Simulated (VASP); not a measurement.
# BeCdS4 (P2/m) in VASP: notebook, part 2 of 2

VASP 6.6.1. Earlier steps stand in the parts before.

### 3 Single point, PBE

This run uses another cell than the first one, of 21.37 Å³/atom.

INCAR reads:

```
PREC = Accurate ; ENCUT = 600
EDIFF = 1E-6 ; ISMEAR = 0
SIGMA = 0.2 ; LREAL = False
LASPH = True ; NELM = 120
ALGO = Normal ; ISIF = 2
LWAVE = False ; LCHARG = True
GGA = PE ; LELF = True
LVHAR = True ; NBANDS = 28
GGA_COMPAT = False
```

KPOINTS reads:

```
Automatic mesh
0
Gamma
  3 5 3
```

POSCAR reads:

```
BeCdS4
1.0
    4.9309937556      0.0000000000      0.1443781652
    0.0000000000      4.1458584757      0.0000000000
    0.1394697088      0.0000000000      6.2766007490
Be Cd S
1 1 4
Direct
    0.0000000000      0.0000000000      0.0000000000
    0.0000000000      0.5000000000      0.5000000000
    0.1993256189      0.0000000000      0.2980503258
    0.1999278189      0.5000000000      0.9355243486
    0.8000721811      0.5000000000      0.0644756514
    0.8006743811      0.0000000000      0.7019496742
```

Potentials or basis: VASP PAW PBE potentials, release 64 (Be, Cd, S).

The run is started by

```bash
$ cat potpaw_PBE.64/Be/POTCAR potpaw_PBE.64/Cd/POTCAR potpaw_PBE.64/S/POTCAR > POTCAR
$ mpirun -np 1 vasp_std > vasp.out
```

OUTCAR:

```text
PREC = Accurate
   ENCUT = 600
   EDIFF = 1E-6
   ISMEAR = 0
   LREAL = False
   LASPH = True
   NELM = 120
   ISIF = 2
   GGA = PE

 ion  position               nearest neighbor table
   1  0.000  0.000  0.000-   3 2.16   6 2.16   5 2.32   4 2.32   4 2.32   5 2.32
   2  0.000  0.500  0.500-   3 2.60   6 2.60   3 2.60   6 2.60   5 2.95   4 2.95
   3  0.199  0.000  0.298-   1 2.16   2 2.60   2 2.60
   4  0.200  0.500  0.936-   5 2.09   1 2.32   1 2.32   2 2.95
   5  0.800  0.500  0.064-   4 2.09   1 2.32   1 2.32   2 2.95
   6  0.801  0.000  0.702-   1 2.16   2 2.60   2 2.60

  LATTYP: Found a simple monoclinic cell.
 ALAT       =     4.9331069796
 B/A-ratio  =     0.8404152784
 C/A-ratio  =     1.2726563873
 COS(beta)  =    -0.0514655443

  Lattice vectors:

 A1 = (   4.9309937556,   0.0000000000,   0.1443781652)
 A2 = (   0.0000000000,  -4.1458584757,   0.0000000000)
 A3 = (  -0.1394697088,   0.0000000000,  -6.2766007490)

Analysis of symmetry for initial positions (statically):
=====================================================================
 Subroutine PRICEL returns:
[... 172 lines left out ...]
 cond. band min:       2.6852529663   @ k =  -0.3333   0.0000   0.3333
 fundamental gap:      0.0377228327
 Fermi energy:         2.6506591253

 k-point     1 :       0.0000    0.0000    0.0000
  band No.  band energies     occupation
      1     -12.7385      2.00000
      2      -9.6344      2.00000
      3      -9.1627      2.00000
      4      -7.8177      2.00000
      5      -5.6599      2.00000
      6      -5.3414      2.00000
[... 454 lines left out ...]
     27      10.4112      0.00000
     28      10.6418      0.00000

------------------------ aborting loop because EDIFF is reached ----------------------------------------

  FORCE on cell =-STRESS in cart. coord.  units (eV):
  Direction    XX          YY          ZZ          XY          YZ          ZX
  --------------------------------------------------------------------------------------
  -------------------------------------------------------------------------------------
  Total       -0.1066689      0.4771114     -0.1106205      0.0000000      0.0000000      0.2858034
  in kB       -1.3327776      5.9612806     -1.3821512      0.0000000      0.0000000      3.5709779
  external PRESSURE =       1.0821173 kB  Pullay stress =       0.0000000 kB

 VOLUME and BASIS-vectors are now :
 -----------------------------------------------------------------------------
  energy-cutoff  :      600.00
  volume of cell :      128.23
      direct lattice vectors                 reciprocal lattice vectors
     4.930993756  0.000000000  0.144378165     0.202930907  0.000000000 -0.004509242
     0.000000000  4.145858476  0.000000000     0.000000000  0.241204567  0.000000000
     0.139469709  0.000000000  6.276600749    -0.004667939  0.000000000  0.159425631

 POSITION                                       TOTAL-FORCE (eV/Angst)
 -----------------------------------------------------------------------------------
      0.00000      0.00000      0.00000        -0.000000      0.000000      0.000000
      0.06973      2.07293      3.13830        -0.000000      0.000000      0.000000
      1.02444      0.00000      1.89952        -0.021737      0.000000      0.019969
      1.11632      2.07293      5.90078        -0.108401     -0.000000      0.055026
      3.95414      2.07293      0.52020         0.108401      0.000000     -0.055026
      4.04602      0.00000      4.52146         0.021737      0.000000     -0.019969
 -----------------------------------------------------------------------------------
    total drift:                                0.000000      0.000000      0.000000

  FREE ENERGIE OF THE ION-ELECTRON SYSTEM (eV)
  ---------------------------------------------------
  free  energy   TOTEN  =       -21.0752625402 eV

  energy  without entropy=      -21.0104302017  energy(sigma->0) =      -21.04284637
```

OSZICAR:

```text
N       E                     dE             d eps       ncg     rms          rms(c)
DAV:   1     0.243680086669E+03    0.24368E+03   -0.18642E+04   840   0.134E+03
DAV:   2    -0.358337227297E+01   -0.24726E+03   -0.23870E+03  1008   0.276E+02
DAV:   3    -0.217343851358E+02   -0.18151E+02   -0.17953E+02  1060   0.752E+01
DAV:   4    -0.220239724457E+02   -0.28959E+00   -0.28858E+00  1012   0.998E+00
DAV:   5    -0.220299937568E+02   -0.60213E-02   -0.60203E-02  1056   0.149E+00    0.155E+01
DAV:   6    -0.211476110227E+02    0.88238E+00   -0.19072E+00   972   0.145E+01    0.101E+01
DAV:   7    -0.210782869010E+02    0.69324E-01   -0.78199E-01  1048   0.486E+00    0.371E+00
DAV:   8    -0.210764551757E+02    0.18317E-02   -0.13987E-01  1008   0.284E+00    0.861E-01
DAV:   9    -0.210750982918E+02    0.13569E-02   -0.98930E-03   964   0.547E-01    0.472E-01
DAV:  10    -0.210751549423E+02   -0.56651E-04   -0.36189E-03  1020   0.320E-01    0.119E-01
DAV:  11    -0.210752020079E+02   -0.47066E-04   -0.37085E-04  1072   0.113E-01    0.629E-02
DAV:  12    -0.210752396725E+02   -0.37665E-04   -0.53863E-05   968   0.386E-02    0.256E-02
DAV:  13    -0.210752600152E+02   -0.20343E-04   -0.26317E-05   964   0.264E-02    0.627E-03
DAV:  14    -0.210752621910E+02   -0.21757E-05   -0.23927E-06   932   0.845E-03    0.314E-03
DAV:  15    -0.210752625402E+02   -0.34924E-06   -0.49584E-07   720   0.371E-03
   1 F= -.21075263E+02 E0= -.21042846E+02  d E =-.648323E-01
```

It took 50 s on 1 thread of Intel Xeon 8481C, shared host; peak memory 0.28 GiB.

What came out:

- Free energy: -21.0753 eV
- Pressure: 0.1 GPa
- Largest force: 0.122 eV/Å
- Band gap on the k mesh: zero (bands 19 and 20 overlap by 0.30 eV)

Forces in eV/Å, atoms in the order of the input:
```
Be   0.000  0.000  0.000
Cd   0.000  0.000  0.000
S   -0.022  0.000  0.020
S   -0.108  0.000  0.055
S    0.108  0.000 -0.055
S    0.022  0.000 -0.020
```

Caveat: the k points lie up to 0.43 Å⁻¹ apart; semilocal functionals underestimate gaps, and a narrow one can read as zero.

The gap in the log of VASP goes by the Fermi energy; the results here count the filled bands.